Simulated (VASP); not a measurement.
# LiSi15C15 (a cell with a defect) in VASP: a series of runs, part 2 of 2

VASP 6.6.1. The steps go on from the part before.

### Step 3. Single point, PBE

INCAR reads:

```
SYSTEM = LiSi15C15
ALGO = Normal
EDIFF = 1E-6
ENCUT = 650
GGA = PE
GGA_COMPAT = .False.
ISIF = 2
ISMEAR = -1
LASPH = .True.
LCHARG = .True.
LELF = .True.
LREAL = Auto
LVHAR = .True.
LWAVE = .False.
NBANDS = 82
NELECT = 122.0
NELM = 120
PREC = Accurate
SIGMA = 0.01
```

KPOINTS reads:

```
k-points
0
Gamma
  1 1 1
  0 0 0
```

POSCAR reads:

```
LiSi15C15
1.0
   -4.3797049997      4.3797049997     -4.3797049997
    4.3797049997      4.3797049997      4.3797049997
    4.3797049997     -4.3797049997     -4.3797049997
Si Li C
15 1 15
Direct
   -0.0029868249     -0.0024490340      0.7407375049
    0.0001685985      0.2506568389      0.4989256252
    0.0005505322      0.4994740974      0.2503351822
   -0.0022832176      0.7405890741     -0.0022314272
    0.2500682676      0.0008659401      0.4988247787
    0.2497574575      0.4989529443      0.0012406818
    0.2504337059      0.7499938433      0.7499011638
    0.4988475368      0.0012726982      0.2502574300
    0.4984336226      0.2503303337      0.0012054279
    0.4996985021      0.5003923562      0.7498856279
    0.4989307175      0.7492133999      0.4992813470
    0.7399972114     -0.0016965382     -0.0022413921
    0.7494481277      0.2510977527      0.7499491746
    0.7484447314      0.4994276022      0.4991295390
    0.7497862778      0.7503649725      0.2510981894
    0.2225990384      0.2228578814      0.2211959098
   -0.0014557455      0.2502355497      0.7533600342
    0.0021676585      0.5018878334      0.5015936110
   -0.0014196183      0.7537335671      0.2500426252
    0.2496713878     -0.0008419329      0.7532662893
    0.2507057264      0.2514690544      0.5252150403
    0.2501203767      0.5236707768      0.2511669824
    0.2498657079      0.7533483177     -0.0009026826
    0.5012837570      0.0028695558      0.5015540594
    0.5228645410      0.2507323207      0.2510682649
    0.5011301006      0.5017381624      0.0030430660
    0.5014060351      0.7501743675      0.7498793818
    0.7530869994     -0.0008673603      0.2500100884
    0.7527314799      0.2504680142     -0.0009392820
    0.7494938344      0.5020981546      0.7498786610
    0.7491973380      0.7498270965      0.5015519468
```

Potentials or basis: VASP PAW PBE potentials, release 64 (Si, Li_sv, C).

Run with:

```console
$ cat potpaw_PBE.64/Si/POTCAR potpaw_PBE.64/Li_sv/POTCAR potpaw_PBE.64/C/POTCAR > POTCAR
$ mpirun -np 1 vasp_gam > vasp.out
```

OUTCAR:

```text
SYSTEM = LiSi15C15
   EDIFF = 1E-6
   ENCUT = 650
   GGA = PE
   ISIF = 2
   ISMEAR = -1
   LASPH = .True.
   LREAL = Auto
   NELECT = 122.0
   NELM = 120
   PREC = Accurate

 ion  position               nearest neighbor table
   1  0.997  0.998  0.741-  31 1.86  20 1.88  17 1.88  15 3.03   2 3.07   5 3.07  11 3.09  14 3.09
                             7 3.10  13 3.10   6 3.11   9 3.11
   2  0.000  0.251  0.499-  21 1.84  28 1.89  18 1.89  17 1.94   1 3.07   3 3.08   7 3.09  10 3.09
                             5 3.10  15 3.10  14 3.10  12 3.10   8 3.11  13 3.11   6 3.11
   3  0.001  0.499  0.250-  22 1.84  29 1.89  18 1.90  19 1.93   4 3.06   2 3.08   6 3.09  11 3.09
                             7 3.09  13 3.10  14 3.10  12 3.11   5 3.11  15 3.11   9 3.11
   4  0.998  0.741  0.998-  30 1.86  23 1.88  19 1.88  13 3.03   6 3.06   3 3.06  10 3.09  14 3.09
                             7 3.10   5 3.10   8 3.10  15 3.11
   5  0.250  0.001  0.499-  21 1.84  19 1.89  24 1.89  20 1.94   1 3.07   8 3.08  13 3.09  10 3.09
                             2 3.10  15 3.10  11 3.10   4 3.10   3 3.11   7 3.11   9 3.11
   6  0.250  0.499  0.001-  22 1.84  17 1.89  26 1.90  23 1.94   4 3.06   9 3.08  11 3.08   3 3.09
                            15 3.10  13 3.10  10 3.10   1 3.11   2 3.11   8 3.11   7 3.11
   7  0.250  0.750  0.750-  18 1.88  23 1.88  20 1.88  27 1.90  12 3.03  10 3.09  11 3.09   2 3.09
                             3 3.09   9 3.10   8 3.10   4 3.10   1 3.10   5 3.11  14 3.11   6 3.11
   8  0.499  0.001  0.250-  25 1.84  23 1.89  24 1.90  28 1.93  12 3.06   5 3.08   9 3.09  14 3.09
                            13 3.10   7 3.10  11 3.10   4 3.10   2 3.11  15 3.11   6 3.11
   9  0.498  0.250  0.001-  25 1.84  20 1.89  26 1.90  29 1.93  12 3.06   6 3.08  14 3.08   8 3.09
                            15 3.10   7 3.10  10 3.11   1 3.11   3 3.11  13 3.11   5 3.11
  10  0.500  0.500  0.750-  21 1.84  27 1.89  30 1.89  26 1.91  12 3.08   4 3.09   7 3.09  13 3.09
                            11 3.09  14 3.09   5 3.09   2 3.09  15 3.10   6 3.10   9 3.11
  11  0.499  0.749  0.499-  22 1.83  31 1.89  27 1.89  24 1.91   6 3.08   1 3.09   3 3.09  12 3.09
                            15 3.09   7 3.09  14 3.09  10 3.09   5 3.10   8 3.10  13 3.11
  12  0.740  0.998  0.998-  27 1.86  29 1.88  28 1.88   7 3.03   9 3.06   8 3.06  10 3.08  11 3.09
                            13 3.10   2 3.10   3 3.11  15 3.11
  13  0.749  0.251  0.750-  29 1.88  24 1.88  17 1.88  30 1.90   4 3.03  10 3.09  14 3.09   5 3.09
                             8 3.10   6 3.10   3 3.10  12 3.10   1 3.10   2 3.11  11 3.11   9 3.11
  14  0.748  0.499  0.499-  25 1.83  31 1.89  30 1.89  18 1.91   9 3.08   8 3.09   1 3.09   4 3.09
                            15 3.09  13 3.09  11 3.09  10 3.09   2 3.10   3 3.10   7 3.11
[... 230 lines left out ...]
  ext. energy  EPLUGINS =         0.00000000
  ---------------------------------------------------
  free energy    TOTEN  =      -228.50266048 eV

  energy without entropy =     -228.47511158  energy(sigma->0) =     -228.48888603

 E-fermi :   7.7011     XC(G=0): -11.0057

 val. band max:        7.6992545114   @ k =   0.0000   0.0000   0.0000
 cond. band min:       7.7030257155   @ k =   0.0000   0.0000   0.0000
 fundamental gap:      0.0037712041
 Fermi energy:         7.7011401134

 k-point     1 :       0.0000    0.0000    0.0000
  band No.  band energies     occupation
      1     -36.7356      2.00000
      2      -7.7356      2.00000
      3      -5.0698      2.00000
      4      -5.0683      2.00000
      5      -5.0191      2.00000
      6      -5.0179      2.00000
[... 65 lines left out ...]
     72      12.8256      0.00000
     73      12.9874      0.00000
 [bands above 73 left out]

------------------------ aborting loop because EDIFF is reached ----------------------------------------

  FORCE on cell =-STRESS in cart. coord.  units (eV):
  Direction    XX          YY          ZZ          XY          YZ          ZX
  --------------------------------------------------------------------------------------
  -------------------------------------------------------------------------------------
  Total       -6.9610530     -7.8022855     -7.0650399      2.3124357     -2.4149801     -1.7137604
  in kB      -33.1887544    -37.1995643    -33.6845407     11.0251796    -11.5140887     -8.1708287
  external PRESSURE =     -34.6909531 kB  Pullay stress =       0.0000000 kB

 VOLUME and BASIS-vectors are now :
 -----------------------------------------------------------------------------
  energy-cutoff  :      650.00
  volume of cell :      336.04
      direct lattice vectors                 reciprocal lattice vectors
    -4.379705000  4.379705000 -4.379705000     0.000000000  0.114162940 -0.114162940
     4.379705000  4.379705000  4.379705000     0.114162940  0.114162940  0.000000000
     4.379705000 -4.379705000 -4.379705000     0.114162940  0.000000000 -0.114162940

 POSITION                                       TOTAL-FORCE (eV/Angst)
 -----------------------------------------------------------------------------------
      3.24657      5.49139     -3.24186        -0.150347      0.069279      0.157709
      3.28221     -1.08661     -1.08808         0.099721      0.026936      0.131163
      3.28153      1.09357      1.08874         0.094115     -0.140213     -0.035230
      3.24379      3.24333     -5.49608        -0.130072     -0.154414     -0.046926
      1.09327     -1.08569     -3.27614        -0.122697      0.026037     -0.098438
      1.09684      3.27370      1.08597        -0.161086      0.082497     -0.041962
[... 23 lines left out ...]
      2.20073      2.19736     -4.36777         0.136241      0.155540     -0.059301
      2.19941      4.36864     -2.19389         0.155624      0.049544     -0.159606
 -----------------------------------------------------------------------------------
    total drift:                               -0.011351      0.005941     -0.005619

  FREE ENERGIE OF THE ION-ELECTRON SYSTEM (eV)
  ---------------------------------------------------
  free  energy   TOTEN  =      -228.5026604833 eV

  energy  without entropy=     -228.4751115838  energy(sigma->0) =     -228.48888603
```

It took 2.9 min on 1 thread of Intel Xeon 8481C, shared host; peak memory 0.55 GiB.

What came out:

```
Free energy   : -228.5027 eV
Largest force : 0.229 eV/Å
```

Forces on the atoms (eV/Å):
```
Si  -0.150  0.069  0.158
Si   0.100  0.027  0.131
Si   0.094 -0.140 -0.035
Si  -0.130 -0.154 -0.047
Si  -0.123  0.026 -0.098
Si  -0.161  0.082 -0.042
Si  -0.113  0.017 -0.019
Si   0.028 -0.147 -0.102
Si   0.049  0.072  0.163
Si   0.050 -0.032 -0.051
Si   0.069  0.050  0.020
Si   0.061 -0.149  0.127
Si   0.023  0.013  0.117
Si  -0.011  0.053 -0.078
Si   0.013 -0.104 -0.004
Li   0.054  0.048 -0.047
C    0.036 -0.092 -0.073
C   -0.134 -0.055  0.069
C    0.027  0.090  0.097
C    0.075 -0.094 -0.038
C   -0.038  0.117  0.027
C   -0.039 -0.044 -0.107
C    0.092  0.050  0.091
C   -0.069 -0.051  0.133
C    0.101 -0.040  0.046
C   -0.062 -0.124  0.057
C    0.054  0.158 -0.145
C   -0.095  0.097 -0.028
C   -0.093  0.053 -0.102
C    0.136  0.156 -0.059
C    0.156  0.050 -0.160
```

Caveat: the k points lie up to 1.01 Å⁻¹ apart, too coarse for converged energies, forces and pressures; the cell carries a net charge on a neutralising background, which shifts energy and pressure; the cell is charged against a uniform background, so pressure and absolute levels hang on convention.

### Step 4. Single point, PBE, collinear spin

INCAR reads:

```
SYSTEM = LiSi15C15
ALGO     = Normal         ! electronic algorithm
EDIFF    = 1E-6           ! SCF threshold, eV
ENCUT    = 650            ! plane-wave cutoff, eV
GGA      = PE             ! functional
GGA_COMPAT= .FALSE.      
ISIF     = 2              ! what is computed and relaxed
ISMEAR   = -1             ! smearing method
ISPIN    = 2              ! spin polarisation
LASPH    = .TRUE.         ! aspherical terms in the spheres
LCHARG   = .FALSE.        ! write CHGCAR
LORBIT   = 11             ! projections on sites
LREAL    = Auto         
LWAVE    = .FALSE.        ! write WAVECAR
MAGMOM   = 0 0 0 0.01 0 0 0 0 0 0 0 0 0 0 0 0.02 0 0 0.03 0.02 0.08 0.28 0.03 0.03 0.08 0 0 0.02 0 0 0 ! initial moments
NBANDS   = 86             ! bands
NELM     = 200            ! most SCF steps
NUPDOWN  = 1.0            ! fixed moment
PREC     = Accurate       ! precision mode
SIGMA    = 0.01           ! smearing width, eV
```

KPOINTS reads:

```
k-points
0
G
  1 1 1
  0 0 0
```

POSCAR reads:

```
LiSi15C15
1.0
   -4.3797049997      4.3797049997     -4.3797049997
    4.3797049997      4.3797049997      4.3797049997
    4.3797049997     -4.3797049997     -4.3797049997
Si Li C
15 1 15
Direct
   -0.0004730746     -0.0029963259      0.7412294881
    0.0035637155      0.2490065351      0.5004500845
    0.0004253842      0.4981569045      0.2508909880
   -0.0036332819      0.7399114460     -0.0037455161
    0.2495639642      0.0046585523      0.4987963654
    0.2509545699      0.4981197755      0.0003696949
    0.2502120614      0.7489227664      0.7490759870
    0.4989326222      0.0046759076      0.2494807768
    0.5005476461      0.2489912182      0.0035463562
    0.4948115557      0.4941124015      0.7455143738
    0.5006370442      0.7509267223      0.5005699505
    0.7412803380     -0.0029604782     -0.0005430011
    0.7504826376      0.2500788666      0.7503950197
    0.7455570624      0.4940459346      0.4946665851
    0.7491604176      0.7489186690      0.2501316431
    0.2405378309      0.2310800626      0.2408566581
   -0.0018631884      0.2485293935      0.7534446711
    0.0019462139      0.5006660335      0.5020858170
   -0.0016095481      0.7521521190      0.2495793718
    0.2505428092     -0.0021537444      0.7516487154
    0.2476112762      0.2499746592      0.5169617370
    0.2509308295      0.5268060301      0.2509222558
    0.2496948025      0.7521164626     -0.0016795390
    0.5011972499      0.0031218440      0.5011067821
    0.5170155451      0.2499187519      0.2475542685
    0.5021480889      0.5006337901      0.0018713336
    0.5016616287      0.7488670233      0.7499057483
    0.7517373289     -0.0021817669      0.2504384547
    0.7535155484      0.2485343886     -0.0019466090
    0.7483561584      0.4996054085      0.7482630359
    0.7499667623      0.7488508604      0.5015644226
```

Run with:

```console
$ cat potpaw_PBE.64/Si/POTCAR potpaw_PBE.64/Li_sv/POTCAR potpaw_PBE.64/C/POTCAR > POTCAR
$ mpirun -np 1 vasp_gam > vasp.out
```

It took 3.1 min on 1 thread of Intel Xeon 8481C, shared host; peak memory 0.75 GiB.

The run converged. Its results:

| Quantity | Value |
| --- | --- |
| Free energy | -220.8648 eV |
| Pressure | 1.6 GPa |
| Largest force | 0.258 eV/Å |
| Net moment | 1.00 μB per cell |
| Site moments | Si +0.00, -0.01, +0.01, -0.00 (each value once); Li +0.01; C +0.00, +0.02, +0.07, +0.24 (each value once) μB |
| Valence electrons inside the program's atomic spheres | Si 1.65, 1.67, 1.64, 1.68, 1.69 (each value once); Li 2.12; C 2.53, 2.52, 2.55, 2.50, 2.54 (each value once) |

Forces on the atoms (eV/Å):
```
Si  -0.105  0.127  0.121
Si   0.008  0.091  0.073
Si   0.077 -0.034 -0.028
Si  -0.128 -0.130 -0.088
Si  -0.135  0.114  0.073
Si  -0.031  0.076 -0.030
Si  -0.057  0.030  0.045
Si   0.113 -0.148  0.072
Si   0.089  0.011  0.085
Si   0.078 -0.004 -0.018
Si   0.022  0.024  0.064
Si   0.123 -0.106  0.120
Si   0.006  0.007  0.034
Si   0.009  0.080 -0.020
Si   0.028 -0.060  0.047
Li   0.000  0.027 -0.015
C    0.007 -0.157 -0.173
C   -0.151 -0.070  0.010
C   -0.006  0.009  0.056
C    0.165 -0.138 -0.080
C   -0.034 -0.026  0.075
C   -0.004  0.006 -0.044
C    0.009 -0.004  0.059
C   -0.053 -0.052  0.119
C   -0.017 -0.038  0.086
C   -0.067 -0.149  0.006
C    0.012  0.146 -0.192
C   -0.132  0.167 -0.077
C   -0.152  0.007 -0.173
C    0.182  0.183 -0.014
C    0.145  0.011 -0.192
```

Stress tensor (GPa, compression positive):
```
 2.30 -0.76 -0.79
-0.76  2.30 -0.79
-0.79 -0.79  0.24
```

Caveat: the k points lie up to 1.01 Å⁻¹ apart, too coarse for converged energies, forces and pressures; the total moment is fixed, so each spin has its own Fermi level and the state may be an excited one.
